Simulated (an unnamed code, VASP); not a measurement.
Na2H5: VASP beside the unnamed code

File INCAR:

```
SYSTEM = Na2H5
PREC     = Accurate       ! precision mode
ENCUT    = 520            ! plane-wave cutoff, eV
EDIFF    = 1E-6           ! SCF threshold, eV
ISMEAR   = 0              ! smearing method
SIGMA    = 0.1            ! smearing width, eV
LREAL    = .FALSE.        ! projectors in reciprocal space
LASPH    = .TRUE.         ! aspherical terms in the spheres
NELM     = 60             ! most SCF steps
ALGO     = Normal         ! electronic algorithm
ISIF     = 2              ! what is computed and relaxed
LWAVE    = .FALSE.        ! write WAVECAR
LCHARG   = .FALSE.        ! write CHGCAR
GGA      = PE             ! functional
NBANDS   = 18             ! bands
```

File KPOINTS:

```
Automatic mesh
0
G
  4 4 4
  0 0 0
```

File POSCAR:

```
Na2H5
1.0
   -3.5207724000      3.5207724000      2.7765826100
    3.5207724000     -3.5207724000      2.7765826100
    3.5207724000      3.5207724000     -2.7765826100
Na H
2 5
Direct
    0.7500000000      0.2500000000      0.5000000000
    0.2500000000      0.7500000000      0.5000000000
    0.8013764300      0.0448691500      0.8462455800
    0.1986235700      0.9551308500      0.1537544200
    0.0448691500      0.1986235700      0.2434927200
    0.9551308500      0.8013764300      0.7565072800
    0.0000000000      0.0000000000      0.0000000000
```

Input for the unnamed code:

```yaml
crystal:
  lattice:
    - [-3.5207724, 3.5207724, 2.77658261]
    - [3.5207724, -3.5207724, 2.77658261]
    - [3.5207724, 3.5207724, -2.77658261]
  atoms:
    - { symbol: Na, position: [0.75, 0.25, 0.5] }
    - { symbol: Na, position: [0.25, 0.75, 0.5] }
    - { symbol: H, position: [0.80137643, 0.04486915, 0.84624558] }
    - { symbol: H, position: [0.19862357, 0.95513085, 0.15375442] }
    - { symbol: H, position: [0.04486915, 0.19862357, 0.24349272] }
    - { symbol: H, position: [0.95513085, 0.80137643, 0.75650728] }
    - { symbol: H, position: [0.0, 0.0, 0.0] }
basis:
  ecutwfc: 420
kpoints:
  mp_grid: { grid: [4, 4, 4] }
hamiltonian:
  xc: pbe
scf:
  occupations: { method: gaussian, width: 0.1 }
  lower_state_search: "off"
output:
  forces: true
  stress: true
  eigenvalues: true
```

Alike in both runs: task single point; functional PBE; k mesh 4 × 4 × 4; occupations gaussian, width 0.1 eV; no spin polarisation.

|  | VASP | unnamed code |
| --- | --- | --- |
| version | VASP 6.6.1 | unnamed code |
| potentials or method | VASP PAW PBE potentials, release 64 (Na_pv, H) | scalar-relativistic, plane waves, PAW |
| plane-wave cutoff (eV) | 520 | 420 |
| valence electrons in the cell | 19 | 23 |

VASP gave:

- gap on the k mesh at the Fermi level (eV): none
- pressure (GPa): -3.0
- traceless stress, the component that is largest in VASP (GPa): 5.38
- rms of the force components (eV/Å): 0.135

What did the unnamed code give for the same quantities?

gap on the k mesh at the Fermi level (eV): none; pressure (GPa): -2.9; traceless stress, the component that is largest in VASP (GPa): 5.38; rms of the force components (eV/Å): 0.135.

Atom by atom the forces differ by 0.001 eV/Å (rms over components). A gap of «none» marks a metal or a gap that the smearing closes. VASP's potentials hold 19 valence electrons a cell and the unnamed code's 23, so a difference there can come from the potentials and not from the codes.

The k mesh is coarse, so the values compare programs but aren't converged.

Time and hardware:

- unnamed code: 1.7 s of wall time on 1 thread of an Arm Neoverse V2, started by `dft run input.yaml --threads 1 --pin off --max-ram 2560MiB --backend cpu --events-out ev --progress --plain --runs-dir out`.

Each run was timed once on a shared host, so it is rough. A run may also have computed things that aren't shown. The unnamed code was a development build.
